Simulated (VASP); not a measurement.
# GaP (Imm2) in VASP: a series of runs

GaP is run at these levels: PBE; tasks: single point.

Program: VASP 6.6.1. These are calculated values, not measurements. Logs are shortened: lines on timing, memory, paths and dates and some standing lists are left out, and cuts for length are marked.

## 1. The cell of the first run

Symmetry: Imm2, No. 44, orthorhombic system. The conventional cell has a = 3.878 Å, b = 3.907 Å, c = 5.505 Å, α = 90.00°, β = 90.00°, γ = 90.00°. Ga (site symmetry mm2) has 4 P at 2.38 to 2.39 Å within 3.1 Å. Within 3.1 Å of P (site symmetry mm2) lie 4 Ga at 2.38 to 2.39 Å.

## 2. Single point, PBE (strain +0.0075 x Voigt [0, 0, 0, 1, 0, 0])

INCAR reads:

```
PREC     = Accurate       # precision mode
ENCUT    = 500            # plane-wave cutoff, eV
EDIFF    = 1E-6           # SCF threshold, eV
ISMEAR   = 0              # smearing method
SIGMA    = 0.05           # smearing width, eV
LREAL    = F              # projectors in reciprocal space
LASPH    = T              # aspherical terms in the spheres
NELM     = 120            # most SCF steps
ALGO     = Normal         # electronic algorithm
ISIF     = 2              # what is computed and relaxed
LWAVE    = F              # write WAVECAR
LCHARG   = F              # write CHGCAR
GGA      = PE             # functional
NBANDS   = 16             # bands
GGA_COMPAT= F
```

KPOINTS reads:

```
Automatic mesh
0
Gamma
  8 8 8
```

POSCAR reads:

```
GaP
1.0
    0.0000000000      2.7628588240      2.7628588240
    2.7525368110      0.0103220130      2.7525368110
    2.7525368110      2.7525368110      0.0103220130
Ga P
1 1
Direct
    0.0000000000      0.0000000000      0.0000000000
    0.7500000000      0.7500000000      0.7500000000
```

Potentials or basis: VASP PAW PBE potentials, release 64 (Ga_d, P).

The run is started by

```console
cat potpaw_PBE.64/Ga_d/POTCAR potpaw_PBE.64/P/POTCAR > POTCAR
mpirun -np 1 vasp_std > vasp.out
```

OUTCAR:

```text
PREC = Accurate
   ENCUT = 500
   EDIFF = 1E-6
   ISMEAR = 0
   LREAL = F
   LASPH = T
   NELM = 120
   ISIF = 2
   GGA = PE

 ion  position               nearest neighbor table
   1  0.000  0.000  0.000-   2 2.38   2 2.38   2 2.39   2 2.39
   2  0.750  0.750  0.750-   1 2.38   1 2.38   1 2.39   1 2.39

  LATTYP: Found a body centered orthorhombic cell.
 ALAT       =     3.8780773583
 B/A-ratio  =     1.0075282308
 C/A-ratio  =     1.4195368254

  Lattice vectors:

 A1 = (  -2.7525368110,   2.7525368110,   0.0103220130)
 A2 = (  -2.7525368110,  -2.7525368110,  -0.0103220130)
 A3 = (   2.7525368110,   0.0103220130,   2.7525368110)

Analysis of symmetry for initial positions (statically):
=====================================================================
 Subroutine PRICEL returns:
 Original cell was already a primitive cell.

 Routine SETGRP: Setting up the symmetry group for a
 body centered orthorhombic supercell.

 Subroutine GETGRP returns: Found  4 space group operations
 (whereof  4 operations were pure point group operations)
 out of a pool of  8 trial point group operations.

The static configuration has the point symmetry C_2v.

Analysis of symmetry for dynamics (positions and initial velocities):
=====================================================================
 Subroutine PRICEL returns:
 Original cell was already a primitive cell.

 Routine SETGRP: Setting up the symmetry group for a
 body centered orthorhombic supercell.

 Subroutine GETGRP returns: Found  4 space group operations
 (whereof  4 operations were pure point group operations)
 out of a pool of  8 trial point group operations.

The dynamic configuration has the point symmetry C_2v.

 Subroutine INISYM returns: Found  4 space group operations
 (whereof  4 operations are pure point group operations),
 and found     1 'primitive' translations

----------------------------------------------------------------------------------------

                                     Primitive cell

  volume of cell :      41.7084

  direct lattice vectors                    reciprocal lattice vectors
     0.000000000  2.762858824  2.762858824    -0.181650613  0.180971968  0.180971968
     2.752536811  0.010322013  2.752536811     0.181650613 -0.182334367  0.182334367
     2.752536811  2.752536811  0.010322013     0.181650613  0.182334367 -0.182334367

  length of vectors
     3.907272420  3.892688574  3.892688574     0.313844949  0.315418117  0.315418117

  position of ions in fractional coordinates (direct lattice)
     0.000000000  0.000000000  0.000000000
[... 74 lines left out ...]
   LSORBIT =      F    spin-orbit coupling
   LASPH  =      T    aspherical Exc in radial PAW
   ENCUT  =  500.0 eV  36.75 Ry    6.06 a.u.   7.12  7.10  7.10*2*pi/ulx,y,z
   NELM   =    120;   NELMIN=  2; NELMDL= -5     # of ELM steps
   EDIFF  = 0.1E-05   stopping-criterion for ELM
   LREAL  =      F    real-space projection
   EDIFFG = 0.1E-04   stopping-criterion for IOM
   NSW    =      0    number of steps for IOM
   IBRION =     -1    ionic relax: 0-MD 1-quasi-New 2-CG
   NFREE  =      0    steps in history (QN), initial steepest desc. (CG)
   ISIF   =      2    stress and relaxation
   ISYM   =      2    0-nonsym 1-usesym 2-fastsym
   POTIM  = 0.5000    time-step for ionic-motion
   TEBEG  =    0.0;   TEEND  =   0.0 temperature during run
   PSTRESS=    0.0 pullay stress
   NELECT =      18.0000    total number of electrons
   NUPDOWN=      -1.0000    fix difference up-down
   EMIN   =  10.00;   EMAX   =-10.00  energy-range for DOS
   EFERMI =   0.00;   METHOD = LEGACY
   ISMEAR =     0;   SIGMA  =   0.05  broadening in eV -4-tet -1-fermi 0-gaus
   EFERMI_NEDOS =   21; number of points for ismear=-14 and -15
   IALGO  =     38    algorithm
   IMIX   =      4    mixing-type and parameters
     AMIX     =   0.40;   BMIX     =  1.00
     AMIX_MAG =   1.60;   BMIX_MAG =  1.00
  volume/ion in A,a.u.               =      20.85       140.73
  Fermi-wavevector in a.u.,A,eV,Ry     =   1.237156  2.337886 20.824474  1.530556
  Thomas-Fermi vector in A             =   2.371735
   LORBIT       =      0    0 simple, 1 ext, 2 COOP (PROOUT), +10 PAW based schemes
   GGA     = PE    functional components
   LHFCALC =     F    Hartree Fock is set to
   AEXX    =    0.0000 exact exchange contribution
   IVDW    =     0    specifies the selected vdW correction
   LEPSILON=     F    determine dielectric tensor
   LRPA    =     F    only Hartree local field effects (RPA)
 non-spin polarized calculation
 Gauss-broadening in eV      SIGMA  =   0.05
  energy-cutoff  :      500.00
  volume of cell :       41.71
 maximum number of plane-waves:      1068
   NGX = 15   NGY = 15   NGZ = 15

 number of electron      18.0000009 magnetization

 Free energy of the ion-electron system (eV)
  ---------------------------------------------------
  ext. energy  EPLUGINS =         0.00000000
  ---------------------------------------------------
  free energy    TOTEN  =        -9.12485417 eV

  energy without entropy =       -9.12485417  energy(sigma->0) =       -9.12485417

 E-fermi :   4.6091     XC(G=0):  -9.6975

 val. band max:        4.3631703765   @ k =   0.0000   0.0000   0.0000
 cond. band min:       5.9035992248   @ k =   0.0000   0.5000  -0.0000
 fundamental gap:      1.5404288483
 Fermi energy:         4.6090817758

 k-point     1 :       0.0000    0.0000    0.0000
  band No.  band energies     occupation
      1     -10.1525      2.00000
      2     -10.1518      2.00000
      3     -10.1509      2.00000
      4     -10.0609      2.00000
      5     -10.0608      2.00000
      6      -7.9190      2.00000
[... 433 lines left out ...]
      3     -10.1131      2.00000
      4     -10.0781      2.00000
      5     -10.0480      2.00000
      6      -6.3087      2.00000
[... 8 lines left out ...]
     15      15.7416      0.00000
     16      17.2714      0.00000

 [... further k-points ...]
[... 5 lines left out ...]
  --------------------------------------------------------------------------------------
  -------------------------------------------------------------------------------------
  Total       -0.0075058     -0.0067022     -0.0067022      0.0000000     -0.1610315      0.0000000
  in kB       -0.2883247     -0.2574568     -0.2574568      0.0000000     -6.1858316      0.0000000
  external PRESSURE =      -0.2677461 kB  Pullay stress =       0.0000000 kB

 VOLUME and BASIS-vectors are now :
 -----------------------------------------------------------------------------
  energy-cutoff  :      500.00
  volume of cell :       41.71
      direct lattice vectors                 reciprocal lattice vectors
     0.000000000  2.762858824  2.762858824    -0.181650613  0.180971968  0.180971968
     2.752536811  0.010322013  2.752536811     0.181650613 -0.182334367  0.182334367
     2.752536811  2.752536811  0.010322013     0.181650613  0.182334367 -0.182334367

 POSITION                                       TOTAL-FORCE (eV/Angst)
 -----------------------------------------------------------------------------------
      0.00000      0.00000      0.00000        -0.049570     -0.000000     -0.000000
      4.12881      4.14429      4.14429         0.049570      0.000000      0.000000
 -----------------------------------------------------------------------------------
    total drift:                               -0.000052     -0.000001     -0.000000

  FREE ENERGIE OF THE ION-ELECTRON SYSTEM (eV)
  ---------------------------------------------------
  free  energy   TOTEN  =        -9.1248541738 eV

  energy  without entropy=       -9.1248541738  energy(sigma->0) =       -9.12485417
```

OSZICAR:

```text
N       E                     dE             d eps       ncg     rms          rms(c)
DAV:   1     0.783485324317E+02    0.78349E+02   -0.88256E+03  3168   0.157E+03
DAV:   2    -0.314652688131E+01   -0.81495E+02   -0.77281E+02  3392   0.302E+02
DAV:   3    -0.928749217913E+01   -0.61410E+01   -0.61193E+01  3864   0.647E+01
DAV:   4    -0.938400958858E+01   -0.96517E-01   -0.96494E-01  3744   0.871E+00
DAV:   5    -0.938588426289E+01   -0.18747E-02   -0.18746E-02  3992   0.108E+00    0.411E+00
DAV:   6    -0.914879386667E+01    0.23709E+00   -0.37658E-01  4680   0.101E+01    0.270E+00
DAV:   7    -0.912395616158E+01    0.24838E-01   -0.89953E-02  4112   0.197E+00    0.109E+00
DAV:   8    -0.912429837698E+01   -0.34222E-03   -0.12983E-02  3536   0.136E+00    0.175E-01
DAV:   9    -0.912470344337E+01   -0.40507E-03   -0.13131E-03  3928   0.505E-01    0.825E-02
DAV:  10    -0.912478006958E+01   -0.76626E-04   -0.11205E-04  4712   0.109E-01    0.414E-02
DAV:  11    -0.912485453922E+01   -0.74470E-04   -0.10228E-04  3680   0.828E-02    0.503E-03
DAV:  12    -0.912485417378E+01    0.36544E-06   -0.28973E-06  3664   0.215E-02
   1 F= -.91248542E+01 E0= -.91248542E+01  d E =-.190825E-14
```

stdout:

```text
POSCAR found type information on POSCAR GaP
 POSCAR found :  2 types and       2 ions
 scaLAPACK will be used
 LDA part: xc-table for (Slater+PW92), standard interpolation
 POSCAR, INCAR and KPOINTS ok, starting setup
 FFT: planning ... GRIDC
 FFT: planning ... GRID_SOFT
 FFT: planning ... GRID
 WAVECAR not read
 entering main loop
```

Wall time 85 s (1 thread of Intel Xeon 8259CL, shared host); peak memory 0.2 GiB.

Results:

- Free energy: -9.1249 eV
- Pressure: 0.0 GPa
- Largest force: 0.050 eV/Å
- Band gap on the k mesh: 1.54 eV, indirect (least direct gap 1.57 eV)

Forces in eV/Å, atoms in the order of the input:
```
Ga  -0.050  0.000  0.000
P    0.050  0.000  0.000
```

Stress tensor (GPa, compression positive):
```
-0.03  0.00  0.00
 0.00 -0.03 -0.62
 0.00 -0.62 -0.03
```

Levels at points of the mesh, in eV from the valence-band top:
```csv
k point,band 7,band 8,band 9,band 10,band 11,band 12
"(0.00, 0.00, 0.00)",-0.02,-0.01,0.00,1.57,3.83,3.89
"(0.50, 0.00, 0.00)",-6.47,-1.07,-1.07,1.60,4.70,4.76
"(0.00, 0.50, 0.00)",-6.48,-1.10,-1.10,1.54,4.67,4.73
"(0.50, 0.50, 0.00)",-6.63,-2.59,-2.59,1.71,1.84,10.35
"(0.00, 0.50, 0.50)",-6.63,-2.63,-2.55,1.69,1.85,10.35
```

Caveat: the cell differs from its parent crystal (strain +0.0075 x Voigt [0, 0, 0, 1, 0, 0]). A k mesh can miss the band edges.

## 3. Single point, PBE

INCAR reads:

```
SYSTEM = GaP
PREC = Accurate ; ENCUT = 500
EDIFF = 1E-6 ; ISMEAR = 0
SIGMA = 0.05 ; LREAL = .FALSE.
LASPH = .TRUE. ; NELM = 120
ALGO = Normal ; ISIF = 2
LWAVE = .FALSE. ; LCHARG = .TRUE.
GGA = PE ; LELF = .TRUE.
LVHAR = .TRUE. ; NBANDS = 16
GGA_COMPAT = .FALSE.
```

KPOINTS reads:

```
regular mesh
0
G
  8 8 8
  0 0 0
```

POSCAR reads:

```
GaP
1.0
    0.0000000000      2.8041468762      2.8041468762
    2.7525368110      0.0516100652      2.7525368110
    2.7525368110      2.7525368110      0.0516100652
Ga P
1 1
Direct
    0.0000000000      0.0000000000      0.0000000000
    0.7500000000      0.7500000000      0.7500000000
```

Potentials or basis: VASP PAW PBE potentials, release 64 (Ga_d, P).

The run is started by

```console
cat potpaw_PBE.64/Ga_d/POTCAR potpaw_PBE.64/P/POTCAR > POTCAR
mpirun -np 1 vasp_std > vasp.out
```

Run time: 1.7 min. Hardware: 1 thread of Intel Xeon 8259CL, shared host; peak memory 0.2 GiB.

It converged, with:

* Free energy: -9.1103 eV
* Pressure: 0.2 GPa
* Largest force: 0.249 eV/Å
* Band gap on the k mesh: 1.37 eV, indirect (least direct gap 1.49 eV)

Forces on the atoms (eV/Å):
```
Ga  -0.249  0.000  0.000
P    0.249  0.000  0.000
```

Stress tensor (GPa, compression positive):
```
 0.11  0.00  0.00
 0.00  0.18 -3.10
 0.00 -3.10  0.18
```

Levels at points of the mesh, in eV from the valence-band top:
| k point | band 6 | band 7 | band 8 | band 9 | band 10 | band 11 | band 12 | band 13 |
| --- | --- | --- | --- | --- | --- | --- | --- | --- |
| (0.00, 0.00, 0.00) | -12.33 | -0.11 | -0.07 | 0.00 | 1.48 | 3.58 | 3.89 | 4.10 |
| (0.50, 0.00, 0.00) | -10.46 | -6.50 | -1.05 | -1.05 | 1.67 | 4.60 | 4.89 | 8.22 |
| (0.00, 0.50, 0.00) | -10.26 | -6.55 | -1.22 | -1.20 | 1.37 | 4.46 | 4.75 | 8.11 |
| (0.50, 0.50, 0.00) | -9.50 | -6.68 | -2.64 | -2.64 | 1.66 | 1.79 | 10.11 | 10.26 |
| (0.00, 0.50, 0.50) | -9.51 | -6.67 | -2.81 | -2.45 | 1.49 | 1.97 | 10.28 | 10.37 |

A k mesh can miss the band edges. A hybrid or GW would open this gap; PBE tends to underestimate it.
